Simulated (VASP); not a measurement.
# CsI (Pm-3m) in VASP: further runs, part 2 of 2

VASP 6.6.1.

**3. Single point, revPBE+D4**

The input, INCAR:

```
ALGO = Normal
EDIFF = 1E-6
ENCUT = 500
GGA = RE
GGA_COMPAT = F
ISIF = 2
ISMEAR = -1
IVDW = 13
LASPH = T
LCHARG = T
LELF = T
LREAL = F
LVHAR = T
LWAVE = F
NBANDS = 15
NELM = 120
PREC = Accurate
SIGMA = 0.05
```

The input, KPOINTS:

```
k-points
0
Gamma
  6 6 6
```

The input, POSCAR:

```
CsI
1.0
    4.4734758827      0.0000000000      0.0000000000
    0.0000000000      4.4734758827      0.0000000000
    0.0000000000      0.0000000000      4.4734758827
Cs I
1 1
Direct
    0.0000000000      0.0000000000      0.0000000000
    0.5000000000      0.5000000000      0.5000000000
```

Potentials or basis: VASP PAW PBE potentials, release 64 (Cs_sv, I).

On the command line:

```bash
> cat potpaw_PBE.64/Cs_sv/POTCAR potpaw_PBE.64/I/POTCAR > POTCAR
> mpirun -np 1 vasp_std > vasp.out
```

OUTCAR:

```text
EDIFF = 1E-6
   ENCUT = 500
   GGA = RE
   ISIF = 2
   ISMEAR = -1
   IVDW = 13
   LASPH = T
   LREAL = F
   NELM = 120
   PREC = Accurate

 ion  position               nearest neighbor table
   1  0.000  0.000  0.000-
   2  0.500  0.500  0.500-

  LATTYP: Found a simple cubic cell.
 ALAT       =     4.4734758827

  Lattice vectors:

 A1 = (   4.4734758827,   0.0000000000,   0.0000000000)
 A2 = (   0.0000000000,   4.4734758827,   0.0000000000)
 A3 = (   0.0000000000,   0.0000000000,   4.4734758827)

Analysis of symmetry for initial positions (statically):
=====================================================================
 Subroutine PRICEL returns:
 Original cell was already a primitive cell.

 Routine SETGRP: Setting up the symmetry group for a
 simple cubic supercell.

 Subroutine GETGRP returns: Found 48 space group operations
 (whereof 48 operations were pure point group operations)
 out of a pool of 48 trial point group operations.

The static configuration has the point symmetry O_h .

Analysis of symmetry for dynamics (positions and initial velocities):
=====================================================================
 Subroutine PRICEL returns:
 Original cell was already a primitive cell.

 Routine SETGRP: Setting up the symmetry group for a
 simple cubic supercell.

 Subroutine GETGRP returns: Found 48 space group operations
 (whereof 48 operations were pure point group operations)
 out of a pool of 48 trial point group operations.

The dynamic configuration has the point symmetry O_h .

 Subroutine INISYM returns: Found 48 space group operations
 (whereof 48 operations are pure point group operations),
 and found     1 'primitive' translations

----------------------------------------------------------------------------------------

                                     Primitive cell

  volume of cell :      89.5231

[... 111 lines left out ...]
   IVDW    =    13    specifies the selected vdW correction
   LEPSILON=     F    determine dielectric tensor
   LRPA    =     F    only Hartree local field effects (RPA)
 non-spin polarized calculation
  energy-cutoff  :      500.00
  volume of cell :       89.52
 maximum number of plane-waves:      2301
 NGX is ok and might be reduce to    36
   NGX = 17   NGY = 17   NGZ = 17

 number of electron      15.9999997 magnetization

 Free energy of the ion-electron system (eV)
  ---------------------------------------------------
  ext. energy  EPLUGINS =         0.00000000
  ---------------------------------------------------
  free energy    TOTEN  =        -4.92841463 eV

  energy without entropy =       -4.92841463  energy(sigma->0) =       -4.92841463

 E-fermi :   2.4306     XC(G=0):  -7.8415

 val. band max:        1.2833276576   @ k =   0.5000   0.5000   0.0000
 cond. band min:       5.5106983834   @ k =   0.0000   0.0000   0.0000
 fundamental gap:      4.2273707258
 Fermi energy:         2.4305928091

 k-point     1 :       0.0000    0.0000    0.0000
  band No.  band energies     occupation
      1     -19.0614      2.00000
      2      -9.4430      2.00000
      3      -5.7627      2.00000
      4      -5.7627      2.00000
      5      -5.7627      2.00000
      6       1.2085      2.00000
      7       1.2085      2.00000
      8       1.2085      2.00000
      9       5.5107      0.00000
     10       5.5107      0.00000
     11       5.5891      0.00000
     12       9.2126      0.00000
     13       9.2126      0.00000
     14       9.2126      0.00000
[... 329 lines left out ...]
      2      -9.1212      2.00000
      3      -6.0471      2.00000
      4      -6.0471      2.00000
      5      -6.0471      2.00000
      6      -0.1569      2.00000
      7      -0.1569      2.00000
      8      -0.1569      2.00000
      9       8.8043      0.00000
     10       8.8043      0.00000
     11       8.8043      0.00000
     12       9.5098      0.00000
     13       9.5098      0.00000
     14       9.5098      0.00000
     15      11.3937      0.00000

------------------------ aborting loop because EDIFF is reached ----------------------------------------

  DFT-D4 for vdW energy calculation

  Edisp (eV):   -0.56674

  FORCE on cell =-STRESS in cart. coord.  units (eV):
  Direction    XX          YY          ZZ          XY          YZ          ZX
  --------------------------------------------------------------------------------------
  -------------------------------------------------------------------------------------
  Total       0.95224     0.95224     0.95224     0.00000     0.00000     0.00000
  in kB      17.04196    17.04196    17.04196     0.00000     0.00000     0.00000
  external pressure =       17.04 kB  Pullay stress =        0.00 kB

 VOLUME and BASIS-vectors are now :
 -----------------------------------------------------------------------------
  energy-cutoff  :      500.00
  volume of cell :       89.52
      direct lattice vectors                 reciprocal lattice vectors
     4.473475883  0.000000000  0.000000000     0.223539821  0.000000000  0.000000000
     0.000000000  4.473475883  0.000000000     0.000000000  0.223539821  0.000000000
     0.000000000  0.000000000  4.473475883     0.000000000  0.000000000  0.223539821

 POSITION                                       TOTAL-FORCE (eV/Angst)
 -----------------------------------------------------------------------------------
      0.00000      0.00000      0.00000         0.000000      0.000000      0.000000
      2.23674      2.23674      2.23674         0.000000      0.000000      0.000000
 -----------------------------------------------------------------------------------
    total drift:                                0.000000      0.000000      0.000000

  FREE ENERGIE OF THE ION-ELECTRON SYSTEM (eV)
  ---------------------------------------------------
  free  energy   TOTEN  =        -5.4951593341 eV

  energy  without entropy=       -5.4951593341  energy(sigma->0) =       -5.49515933
```

Wall time 14 s (1 thread of Intel Xeon 6975P-C (Granite Rapids), shared host); peak memory 0.21 GiB.

What came out:

- Free energy: -5.4952 eV
- Pressure: 1.7 GPa
- Band gap on the k mesh: 4.23 eV, indirect (least direct gap 4.30 eV)
- Dispersion energy per atom: -0.283 eV

Caveat: the PAW data sets were made with another functional, which shifts forces and pressure a little; spin-orbit coupling is left out, which moves the levels of the heavy elements.

**4. Single point, RPBE+D3(BJ)**

This run uses another cell than the first one, of 45.71 Å³/atom, 1.021 times its volume.

The input, INCAR:

```
PREC     = Accurate       # precision mode
ENCUT    = 500            # plane-wave cutoff, eV
EDIFF    = 1E-6           # SCF threshold, eV
ISMEAR   = -1             # smearing method
SIGMA    = 0.05           # smearing width, eV
LREAL    = False          # projectors in reciprocal space
LASPH    = True           # aspherical terms in the spheres
NELM     = 120            # most SCF steps
ALGO     = Normal         # electronic algorithm
ISIF     = 2              # what is computed and relaxed
LWAVE    = False          # write WAVECAR
LCHARG   = False          # write CHGCAR
GGA      = RP             # functional
IVDW     = 12             # dispersion correction
NBANDS   = 15             # bands
GGA_COMPAT= False
```

The input, KPOINTS:

```
regular mesh
0
Gamma
  6 6 6
```

The input, POSCAR:

```
CsI
1.0
    4.5049802719      0.0000000000      0.0000000000
    0.0000000000      4.5049802719      0.0000000000
    0.0000000000      0.0000000000      4.5049802719
Cs I
1 1
Direct
    0.0000000000      0.0000000000      0.0000000000
    0.5000000000      0.5000000000      0.5000000000
```

On the command line:

```bash
> cat potpaw_PBE.64/Cs_sv/POTCAR potpaw_PBE.64/I/POTCAR > POTCAR
> mpirun -np 1 vasp_std > vasp.out
```

It took 15 s on 1 thread of Intel Xeon 6975P-C (Granite Rapids), shared host; peak memory 0.22 GiB.

It converged, with:

```
Free energy                : -7.6176 eV
Pressure                   : -6.2 GPa
Band gap on the k mesh     : 4.29 eV, indirect (least direct gap 4.37 eV)
Dispersion energy per atom : -1.352 eV
```

Levels at points of the mesh, in eV from the valence-band top:
```csv
k point,band 6,band 7,band 8,band 9,band 10,band 11
"(0.00, 0.00, 0.00)",-0.08,-0.08,-0.08,4.29,4.30,4.30
"(0.50, 0.00, 0.00)",-1.60,-0.26,-0.26,5.37,6.88,6.94
"(0.50, 0.50, 0.00)",-0.87,-0.87,0.00,4.45,5.10,6.21
"(0.50, 0.50, 0.50)",-1.37,-1.37,-1.37,7.49,7.49,7.49
```

Caveat: the PAW data sets were made with another functional, which shifts forces and pressure a little; spin-orbit coupling is left out, which moves the levels of the heavy elements. A k mesh can miss the band edges.

**5. Single point, revPBE+D4**

This run uses another cell than the first one, of 45.71 Å³/atom, 1.021 times its volume.

The input, INCAR:

```
SYSTEM = CsI
ALGO = Normal ; EDIFF = 1E-6
ENCUT = 500 ; GGA = RE
GGA_COMPAT = .FALSE. ; ISIF = 2
ISMEAR = -1 ; IVDW = 13
LASPH = .TRUE. ; LCHARG = .TRUE.
LELF = .TRUE. ; LREAL = .FALSE.
LVHAR = .TRUE. ; LWAVE = .FALSE.
NBANDS = 15 ; NELM = 120
PREC = Accurate ; SIGMA = 0.05
```

The input, KPOINTS:

```
k-points
0
G
  6 6 6
  0 0 0
```

POSCAR is that of step 4.

On the command line:

```bash
> cat potpaw_PBE.64/Cs_sv/POTCAR potpaw_PBE.64/I/POTCAR > POTCAR
> mpirun -np 1 vasp_std > vasp.out
```

It took 12 s on 1 thread of Intel Xeon 6975P-C (Granite Rapids), shared host; peak memory 0.21 GiB.

The run converged. Its results:

* Free energy: -5.5134 eV
* Pressure: 1.4 GPa
* Band gap on the k mesh: 4.23 eV, indirect (least direct gap 4.31 eV)
* Dispersion energy per atom: -0.277 eV

Levels at points of the mesh, in eV from the valence-band top:
| k point | band 6 | band 7 | band 8 | band 9 | band 10 | band 11 |
| --- | --- | --- | --- | --- | --- | --- |
| (0.00, 0.00, 0.00) | -0.08 | -0.08 | -0.08 | 4.23 | 4.27 | 4.27 |
| (0.50, 0.00, 0.00) | -1.62 | -0.26 | -0.26 | 5.34 | 6.83 | 6.90 |
| (0.50, 0.50, 0.00) | -0.88 | -0.88 | 0.00 | 4.41 | 5.06 | 6.19 |
| (0.50, 0.50, 0.50) | -1.38 | -1.38 | -1.38 | 7.45 | 7.45 | 7.45 |

Caveat: the PAW data sets were made with another functional, which shifts forces and pressure a little; spin-orbit coupling is left out, which moves the levels of the heavy elements.

**6. Summary**

| level | cell | gap on the mesh (eV) | pressure (GPa) |
| --- | --- | --- | --- |
| RPBE+D3(BJ) | a = 4.473 Å, 2 atoms | 4.26 | -6.3 |
| revPBE+D4 | a = 4.473 Å, 2 atoms | 4.23 | 1.7 |
| RPBE+D3(BJ) | a = 4.505 Å, 2 atoms | 4.29 | -6.2 |
| revPBE+D4 | a = 4.505 Å, 2 atoms | 4.23 | 1.4 |

Alike in all rows: task single point; potentials or basis VASP PAW PBE potentials, release 64 (Cs_sv, I); no spin polarisation; k mesh 6 × 6 × 6; cutoff (eV) 500; smearing fermi-dirac 0.05 eV.

Caveats: the PAW data sets were made with another functional, which shifts forces and pressure a little; spin-orbit coupling is left out, which moves the levels of the heavy elements.

Total energies depend on the potentials used, so only differences within one code and one set of settings carry meaning.
